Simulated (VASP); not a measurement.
# CdSn2Te3 (R32) in VASP: notebook

The runs below take CdSn2Te3 through single point, relaxation of cell and atoms, with PBE.

All numbers are computed with VASP 6.6.1; they aren't measurements. Logs are shortened: lines on timing, memory, paths and dates and some standing lists are left out, and cuts for length are marked.

## Step 1: The cell of the first run

Symmetry: R32, No. 155, trigonal system. Conventional cell: a = 6.141 Å, b = 6.141 Å, c = 10.424 Å, α = 90.00°, β = 90.00°, γ = 120.00°. Cd (site symmetry 32) has 6 Te at 2.69 Å and 8 Sn at 3.47 to 3.55 Å within 3.6 Å. Within 3.6 Å of Sn (site symmetry 3) lie 6 Te at 2.69 Å and 4 Cd at 3.47 to 3.55 Å and 4 Sn at 3.47 to 3.55 Å. Within 3.6 Å of Te (site symmetry 2) lie 4 Sn at 2.69 Å and 2 Cd at 2.69 Å and 8 Te at 3.47 to 3.55 Å.

## Step 2: Single point, PBE

Input file INCAR:

```
ALGO = Normal
EDIFF = 1E-6
ENCUT = 520
GGA = PE
ISIF = 2
ISMEAR = 0
LASPH = True
LCHARG = False
LREAL = False
LWAVE = False
NBANDS = 38
NELM = 100
PREC = Accurate
SIGMA = 0.1
```

Input file KPOINTS:

```
k-points
0
Gamma
  6 6 6
```

Input file POSCAR:

```
CdSn2Te3
1.0
    3.0706958900      1.7728671000      3.4748195100
   -3.0706958900      1.7728671000      3.4748195100
    0.0000000000     -3.5457341900      3.4748195100
Cd Sn Te
1 2 3
Direct
    0.5000000000      0.5000000000      0.5000000000
    0.8333333300      0.8333333300      0.8333333300
    0.1666666700      0.1666666700      0.1666666700
    0.0000000000      0.3333333300      0.6666666700
    0.3333333300      0.6666666700      0.0000000000
    0.6666666700      0.0000000000      0.3333333300
```

Potentials or basis: VASP PAW PBE potentials, release 64 (Cd, Sn_d, Te).

Run with:

```console
cat potpaw_PBE.64/Cd/POTCAR potpaw_PBE.64/Sn_d/POTCAR potpaw_PBE.64/Te/POTCAR > POTCAR
mpirun -np 1 vasp_std > vasp.out
```

OUTCAR:

```text
EDIFF = 1E-6
   ENCUT = 520
   GGA = PE
   ISIF = 2
   ISMEAR = 0
   LASPH = True
   LREAL = False
   NELM = 100
   PREC = Accurate

 ion  position               nearest neighbor table
   1  0.500  0.500  0.500-   5 2.69   5 2.69   6 2.69   4 2.69   6 2.69   4 2.69   2 3.47   3 3.47
                             2 3.55   3 3.55   2 3.55   3 3.55   2 3.55   3 3.55
   2  0.833  0.833  0.833-   6 2.69   5 2.69   4 2.69   6 2.69   4 2.69   5 2.69   1 3.47   3 3.47
                             1 3.55   3 3.55   1 3.55   1 3.55   3 3.55   3 3.55
   3  0.167  0.167  0.167-   4 2.69   5 2.69   6 2.69   4 2.69   6 2.69   5 2.69   1 3.47   2 3.47
                             1 3.55   2 3.55   1 3.55   1 3.55   2 3.55   2 3.55
   4  0.000  0.333  0.667-   3 2.69   2 2.69   3 2.69   2 2.69   1 2.69   1 2.69   6 3.47   5 3.47
                             6 3.55   5 3.55   5 3.55   6 3.55   6 3.55   5 3.55
   5  0.333  0.667  0.000-   2 2.69   3 2.69   1 2.69   1 2.69   3 2.69   2 2.69   6 3.47   4 3.47
                             4 3.55   6 3.55   6 3.55   4 3.55   4 3.55   6 3.55
   6  0.667  0.000  0.333-   2 2.69   3 2.69   2 2.69   3 2.69   1 2.69   1 2.69   5 3.47   4 3.47
                             4 3.55   5 3.55   5 3.55   4 3.55   4 3.55   5 3.55

  LATTYP: Found a trigonal (rhomboedric) cell.
 ALAT       =     4.9645343820
 COS(alpha) =     0.2348500300

  Lattice vectors:

 A1 = (   3.0706958900,   1.7728671000,   3.4748195100)
 A2 = (  -3.0706958900,   1.7728671000,   3.4748195100)
 A3 = (   0.0000000000,  -3.5457341900,   3.4748195100)

Analysis of symmetry for initial positions (statically):
=====================================================================
 Subroutine PRICEL returns:
 Original cell was already a primitive cell.

 Routine SETGRP: Setting up the symmetry group for a
 trigonal (rhombohedral) supercell.

 Subroutine GETGRP returns: Found  6 space group operations
 (whereof  6 operations were pure point group operations)
 out of a pool of 12 trial point group operations.

The static configuration has the point symmetry D_3 .

Analysis of symmetry for dynamics (positions and initial velocities):
=====================================================================
 Subroutine PRICEL returns:
 Original cell was already a primitive cell.

 Routine SETGRP: Setting up the symmetry group for a
 trigonal (rhombohedral) supercell.

 Subroutine GETGRP returns: Found  6 space group operations
 (whereof  6 operations were pure point group operations)
 out of a pool of 12 trial point group operations.

The dynamic configuration has the point symmetry D_3 .

 Subroutine INISYM returns: Found  6 space group operations
[... 98 lines left out ...]
   ICHARG =      2    charge: 1-file 2-atom 10-const
   ISPIN  =      1    spin polarized calculation?
   LNONCOLLINEAR =      F non collinear calculations
   LSORBIT =      F    spin-orbit coupling
   LASPH  =      T    aspherical Exc in radial PAW
   ENCUT  =  520.0 eV  38.22 Ry    6.18 a.u.   9.23  9.23  9.23*2*pi/ulx,y,z
   NELM   =    100;   NELMIN=  2; NELMDL= -5     # of ELM steps
   EDIFF  = 0.1E-05   stopping-criterion for ELM
   LREAL  =      F    real-space projection
[... 7 lines left out ...]
   TEBEG  =    0.0;   TEEND  =   0.0 temperature during run
   PSTRESS=    0.0 pullay stress
   NELECT =      58.0000    total number of electrons
   NUPDOWN=      -1.0000    fix difference up-down
   EMIN   =  10.00;   EMAX   =-10.00  energy-range for DOS
   EFERMI =   0.00;   METHOD = LEGACY
   ISMEAR =     0;   SIGMA  =   0.10  broadening in eV -4-tet -1-fermi 0-gaus
   EFERMI_NEDOS =   21; number of points for ismear=-14 and -15
   IALGO  =     38    algorithm
   IMIX   =      4    mixing-type and parameters
     AMIX     =   0.40;   BMIX     =  1.00
     AMIX_MAG =   1.60;   BMIX_MAG =  1.00
  volume/ion in A,a.u.               =      18.92       127.66
  Fermi-wavevector in a.u.,A,eV,Ry     =   1.308836  2.473342 23.307494  1.713052
  Thomas-Fermi vector in A             =   2.439476
   LORBIT       =      0    0 simple, 1 ext, 2 COOP (PROOUT), +10 PAW based schemes
   GGA     = PE    functional components
   LHFCALC =     F    Hartree Fock is set to
   AEXX    =    0.0000 exact exchange contribution
   IVDW    =     0    specifies the selected vdW correction
   LEPSILON=     F    determine dielectric tensor
   LRPA    =     F    only Hartree local field effects (RPA)
 non-spin polarized calculation
 Gauss-broadening in eV      SIGMA  =   0.10
  energy-cutoff  :      520.00
  volume of cell :      113.50
 maximum number of plane-waves:      3103
 NGX is ok and might be reduce to    40

 number of electron      57.9999999 magnetization

 Free energy of the ion-electron system (eV)
  ---------------------------------------------------
  ext. energy  EPLUGINS =         0.00000000
  ---------------------------------------------------
  free energy    TOTEN  =        -9.33493330 eV

  energy without entropy =       -9.32809672  energy(sigma->0) =       -9.33151501

 E-fermi :  12.9474     XC(G=0): -11.8893

 val. band max:       12.9324426178   @ k =   0.1667   0.0000   0.0000
 cond. band min:      13.0968982980   @ k =   0.5000   0.5000   0.1667
 fundamental gap:      0.1644556801
 Fermi energy:        12.9473679299

 k-point     1 :       0.0000    0.0000    0.0000
  band No.  band energies     occupation
      1      -9.7398      2.00000
      2      -9.7398      2.00000
      3      -9.6671      2.00000
      4      -9.6424      2.00000
      5      -9.6424      2.00000
      6      -9.6271      2.00000
[... 973 lines left out ...]
     37      17.9573      0.00000
     38      18.8871      0.00000

 [... further k-points ...]
[... 5 lines left out ...]
  --------------------------------------------------------------------------------------
  -------------------------------------------------------------------------------------
  Total       42.6003466     42.6003465     57.1439351      0.0000000      0.0000001      0.0000000
  in kB      601.3498754    601.3498741    806.6483263      0.0000000      0.0000008      0.0000000
  external PRESSURE =     669.7826919 kB  Pullay stress =       0.0000000 kB

 VOLUME and BASIS-vectors are now :
 -----------------------------------------------------------------------------
  energy-cutoff  :      520.00
  volume of cell :      113.50
      direct lattice vectors                 reciprocal lattice vectors
     3.070695890  1.772867100  3.474819510     0.162829540  0.094009679  0.095928244
    -3.070695890  1.772867100  3.474819510    -0.162829540  0.094009679  0.095928244
     0.000000000 -3.545734190  3.474819510     0.000000000 -0.188019358  0.095928244

 POSITION                                       TOTAL-FORCE (eV/Angst)
 -----------------------------------------------------------------------------------
      0.00000      0.00000      5.21223         0.000000      0.000000      0.000000
      0.00000      0.00000      8.68705         0.000000      0.000000      0.145483
      0.00000      0.00000      1.73741         0.000000     -0.000000     -0.145483
     -1.02357     -1.77287      3.47482        -0.210568      0.364715      0.000000
     -1.02357      1.77287      3.47482         0.421136      0.000000      0.000000
      2.04713      0.00000      3.47482        -0.210568     -0.364715      0.000000
 -----------------------------------------------------------------------------------
    total drift:                               -0.000000     -0.000000      0.000000

  FREE ENERGIE OF THE ION-ELECTRON SYSTEM (eV)
  ---------------------------------------------------
  free  energy   TOTEN  =        -9.3349333040 eV

  energy  without entropy=       -9.3280967190  energy(sigma->0) =       -9.33151501
```

OSZICAR:

```text
N       E                     dE             d eps       ncg     rms          rms(c)
DAV:   1     0.604777882701E+03    0.60478E+03   -0.26780E+04  2598   0.202E+03
DAV:   2     0.723015565992E+02   -0.53248E+03   -0.51535E+03  2440   0.571E+02
DAV:   3    -0.597277596403E+01   -0.78274E+02   -0.76034E+02  2746   0.171E+02
DAV:   4    -0.978566728873E+01   -0.38129E+01   -0.37835E+01  2930   0.385E+01
DAV:   5    -0.989934637876E+01   -0.11368E+00   -0.11362E+00  3292   0.725E+00    0.230E+01
DAV:   6    -0.940258670775E+01    0.49676E+00   -0.91090E-01  2842   0.114E+01    0.156E+01
DAV:   7    -0.934528079215E+01    0.57306E-01   -0.69612E-01  2724   0.489E+00    0.201E+00
DAV:   8    -0.933562158006E+01    0.96592E-02   -0.18603E-01  2690   0.424E+00    0.137E+00
DAV:   9    -0.933543932801E+01    0.18225E-03   -0.17294E-02  2946   0.134E+00    0.384E-01
DAV:  10    -0.933499038074E+01    0.44895E-03   -0.33897E-03  2948   0.485E-01    0.153E-01
DAV:  11    -0.933497885696E+01    0.11524E-04   -0.14439E-03  2826   0.302E-01    0.109E-01
DAV:  12    -0.933493411363E+01    0.44743E-04   -0.45639E-04  2512   0.228E-01    0.242E-02
DAV:  13    -0.933493488495E+01   -0.77132E-06   -0.42712E-05  2892   0.345E-02    0.174E-02
DAV:  14    -0.933493331003E+01    0.15749E-05   -0.37751E-06  2190   0.161E-02    0.557E-03
DAV:  15    -0.933493330401E+01    0.60199E-08   -0.64697E-07  1540   0.638E-03
   1 F= -.93349333E+01 E0= -.93315150E+01  d E =-.683658E-02
```

Run time: 1.9 min. Hardware: 1 thread of Intel Xeon Platinum 8488C (Sapphire Rapids), shared host; peak memory 0.31 GiB.

Results:

- Free energy: -9.3349 eV
- Pressure: 67.0 GPa
- Largest force: 0.421 eV/Å
- Band gap on the k mesh: zero (bands 29 and 30 overlap by 2.58 eV)

Forces in eV/Å, atoms in the order of the input:
```
Cd   0.000  0.000  0.000
Sn   0.000  0.000  0.145
Sn   0.000  0.000 -0.145
Te  -0.211  0.365  0.000
Te   0.421  0.000  0.000
Te  -0.211 -0.365  0.000
```

Caveat: the stress differs along the axes, from 60 to 81 GPa; spin-orbit coupling is left out, which moves the levels of the heavy elements.

## Step 3: Single point, PBE

This run uses another cell than the first one, of 31.70 Å³/atom.

Input file INCAR:

```
ALGO = Normal
EDIFF = 1E-6
ENCUT = 520
GGA = PE
ISIF = 2
ISMEAR = 0
LASPH = T
LCHARG = T
LELF = T
LREAL = F
LVHAR = T
LWAVE = F
NBANDS = 38
NELM = 100
PREC = Accurate
SIGMA = 0.1
```

KPOINTS is that of step 2.

Input file POSCAR:

```
CdSn2Te3
1.0
    3.6818642853      2.1257253363      4.0497251102
   -3.6818642853      2.1257253363      4.0497251102
    0.0000000000     -4.2514506725      4.0497251103
Cd Sn Te
1 2 3
Direct
    0.5000000000      0.5000000000      0.5000000000
    0.8355348099      0.8355348099      0.8355348099
    0.1644651901      0.1644651901      0.1644651901
    0.0000000000      0.3363273862      0.6636726138
    0.3363273862      0.6636726138      0.0000000000
    0.6636726138      0.0000000000      0.3363273862
```

Potentials or basis: VASP PAW PBE potentials, release 64 (Cd, Sn_d, Te).

Run with:

```console
cat potpaw_PBE.64/Cd/POTCAR potpaw_PBE.64/Sn_d/POTCAR potpaw_PBE.64/Te/POTCAR > POTCAR
mpirun -np 1 vasp_std > vasp.out
```

OUTCAR:

```text
EDIFF = 1E-6
   ENCUT = 520
   GGA = PE
   ISIF = 2
   ISMEAR = 0
   LASPH = T
   LREAL = F
   NELM = 100
   PREC = Accurate

 ion  position               nearest neighbor table
   1  0.500  0.500  0.500-   4 3.17   6 3.17   6 3.17   4 3.17   5 3.17   5 3.17
   2  0.836  0.836  0.836-   5 3.18   4 3.18   6 3.18   4 3.19   5 3.19   6 3.19
   3  0.164  0.164  0.164-   5 3.18   6 3.18   4 3.18   6 3.19   5 3.19   4 3.19
   4  0.000  0.336  0.664-   1 3.17   1 3.17   2 3.18   3 3.18   2 3.19   3 3.19
   5  0.336  0.664  0.000-   1 3.17   1 3.17   3 3.18   2 3.18   2 3.19   3 3.19
   6  0.664  0.000  0.336-   1 3.17   1 3.17   3 3.18   2 3.18   3 3.19   2 3.19

  LATTYP: Found a trigonal (rhomboedric) cell.
 ALAT       =     5.8715505864
 COS(alpha) =     0.2135702497

  Lattice vectors:

 A1 = (   3.6818642853,   2.1257253363,   4.0497251102)
 A2 = (  -3.6818642853,   2.1257253363,   4.0497251102)
 A3 = (   0.0000000000,  -4.2514506725,   4.0497251103)

Analysis of symmetry for initial positions (statically):
=====================================================================
[... 185 lines left out ...]
 fundamental gap:      0.0620212726
 Fermi energy:         5.4846434638

 k-point     1 :       0.0000    0.0000    0.0000
  band No.  band energies     occupation
      1     -16.1784      2.00000
      2     -16.1784      2.00000
      3     -16.1725      2.00000
      4     -16.1725      2.00000
      5     -16.1661      2.00000
      6     -16.1661      2.00000
[... 973 lines left out ...]
     37       9.7394      0.00000
     38      10.4297      0.00000

 [... further k-points ...]

------------------------ aborting loop because EDIFF is reached ----------------------------------------

  FORCE on cell =-STRESS in cart. coord.  units (eV):
  Direction    XX          YY          ZZ          XY          YZ          ZX
  --------------------------------------------------------------------------------------
  -------------------------------------------------------------------------------------
  Total        0.0643484      0.0643484     -0.0151037      0.0000000     -0.0000000      0.0000000
  in kB        0.5421217      0.5421217     -0.1272452      0.0000000     -0.0000000      0.0000000
  external PRESSURE =       0.3189994 kB  Pullay stress =       0.0000000 kB

 VOLUME and BASIS-vectors are now :
 -----------------------------------------------------------------------------
  energy-cutoff  :      520.00
  volume of cell :      190.17
      direct lattice vectors                 reciprocal lattice vectors
     3.681864285  2.125725336  4.049725110     0.135800769  0.078404610  0.082310113
    -3.681864285  2.125725336  4.049725110    -0.135800769  0.078404610  0.082310113
     0.000000000 -4.251450672  4.049725110     0.000000000 -0.156809221  0.082310113

 POSITION                                       TOTAL-FORCE (eV/Angst)
 -----------------------------------------------------------------------------------
      0.00000      0.00000      6.07459         0.000000     -0.000000     -0.000000
      0.00000      0.00000     10.15106         0.000000     -0.000000     -0.002265
      0.00000      0.00000      1.99812         0.000000      0.000000      0.002265
     -1.23831     -2.10663      4.04973         0.001103     -0.001910      0.000000
     -1.20524      2.12573      4.04973        -0.002206     -0.000000     -0.000000
      2.44355     -0.01909      4.04973         0.001103      0.001910     -0.000000
 -----------------------------------------------------------------------------------
    total drift:                                0.000000      0.000000     -0.000000

  FREE ENERGIE OF THE ION-ELECTRON SYSTEM (eV)
  ---------------------------------------------------
  free  energy   TOTEN  =       -18.8750994646 eV

  energy  without entropy=      -18.8664869342  energy(sigma->0) =      -18.87079320
```

OSZICAR:

```text
N       E                     dE             d eps       ncg     rms          rms(c)
DAV:   1     0.528801021789E+03    0.52880E+03   -0.26013E+04  2494   0.169E+03
DAV:   2     0.514331692483E+02   -0.47737E+03   -0.46318E+03  2462   0.472E+02
DAV:   3    -0.157611752956E+02   -0.67194E+02   -0.65370E+02  2908   0.153E+02
DAV:   4    -0.192434152706E+02   -0.34822E+01   -0.34615E+01  2822   0.353E+01
DAV:   5    -0.193574996789E+02   -0.11408E+00   -0.11405E+00  3350   0.699E+00    0.790E+00
DAV:   6    -0.188950341501E+02    0.46247E+00   -0.98729E-01  2732   0.683E+00    0.576E+00
DAV:   7    -0.188759927279E+02    0.19041E-01   -0.36368E-01  2946   0.245E+00    0.191E+00
DAV:   8    -0.188745611139E+02    0.14316E-02   -0.36879E-02  2672   0.131E+00    0.601E-01
DAV:   9    -0.188751615811E+02   -0.60047E-03   -0.51914E-03  2786   0.501E-01    0.893E-02
DAV:  10    -0.188750425359E+02    0.11905E-03   -0.82180E-04  2830   0.213E-01    0.468E-02
DAV:  11    -0.188750946220E+02   -0.52086E-04   -0.12386E-04  2694   0.509E-02    0.344E-02
DAV:  12    -0.188751010234E+02   -0.64014E-05   -0.10841E-05  2730   0.172E-02    0.136E-02
DAV:  13    -0.188750995692E+02    0.14542E-05   -0.12435E-05  2416   0.215E-02    0.198E-03
DAV:  14    -0.188750994646E+02    0.10459E-06   -0.10953E-06  1702   0.804E-03
   1 F= -.18875099E+02 E0= -.18870793E+02  d E =-.861253E-02
```

Run time: 3 min. Hardware: 1 thread of Intel Xeon Platinum 8488C (Sapphire Rapids), shared host; peak memory 0.44 GiB.

What came out:

| Property | Result |
| --- | --- |
| Free energy | -18.8751 eV |
| Pressure | 0.0 GPa |
| Band gap on the k mesh | zero (bands 29 and 30 overlap by 1.41 eV) |

Forces on the atoms (eV/Å):
```
Cd   0.000  0.000  0.000
Sn   0.000  0.000 -0.002
Sn   0.000  0.000  0.002
Te   0.001 -0.002  0.000
Te  -0.002  0.000  0.000
Te   0.001  0.002  0.000
```

Caveat: spin-orbit coupling is left out, which moves the levels of the heavy elements.

## Step 4: Single point, PBE

This run uses another cell than the first one, of 31.70 Å³/atom.

Input file INCAR:

```
SYSTEM = CdSn2Te3
PREC = Accurate
ENCUT = 520
EDIFF = 1E-6
ISMEAR = 0
SIGMA = 0.1
LREAL = .FALSE.
LASPH = .TRUE.
NELM = 60
ALGO = Normal
ISIF = 2
LWAVE = .FALSE.
LCHARG = .TRUE.
GGA = PE
LELF = .TRUE.
LVHAR = .TRUE.
NBANDS = 38
```

Input file KPOINTS:

```
Automatic mesh
0
G
  6 6 6
  0 0 0
```

POSCAR is that of step 3.

Run with:

```console
cat potpaw_PBE.64/Cd/POTCAR potpaw_PBE.64/Sn_d/POTCAR potpaw_PBE.64/Te/POTCAR > POTCAR
mpirun -np 1 vasp_std > vasp.out
```

Wall time 3.1 min (1 thread of Intel Xeon Platinum 8488C (Sapphire Rapids), shared host); peak memory 0.43 GiB.

The run converged. Its results:

- Free energy: -18.8751 eV
- Pressure: 0.0 GPa
- Band gap on the k mesh: zero (bands 29 and 30 overlap by 1.41 eV)

Forces on the atoms (eV/Å):
```
Cd   0.000  0.000  0.000
Sn   0.000  0.000 -0.002
Sn   0.000  0.000  0.002
Te   0.001 -0.002  0.000
Te  -0.002  0.000  0.000
Te   0.001  0.002  0.000
```

Levels at points of the mesh, in eV from the Fermi level:
```csv
k point,band 27,band 28,band 29,band 30,band 31,band 32
"(0.00, 0.00, 0.00)",-1.86,-1.15,-1.15,-1.00,0.54,0.54
"(0.50, 0.00, 0.00)",-2.03,-1.01,0.17,1.32,1.46,1.81
"(0.50, 0.50, 0.00)",-1.31,-0.92,-0.65,0.51,1.73,1.93
"(0.50, 0.50, 0.50)",-0.37,-0.36,-0.36,1.58,2.05,2.26
```

Caveat: spin-orbit coupling is left out, which moves the levels of the heavy elements.

(Part 1 of 2 ends here.)

The gap in the log of VASP goes by the Fermi energy; the results here count the filled bands.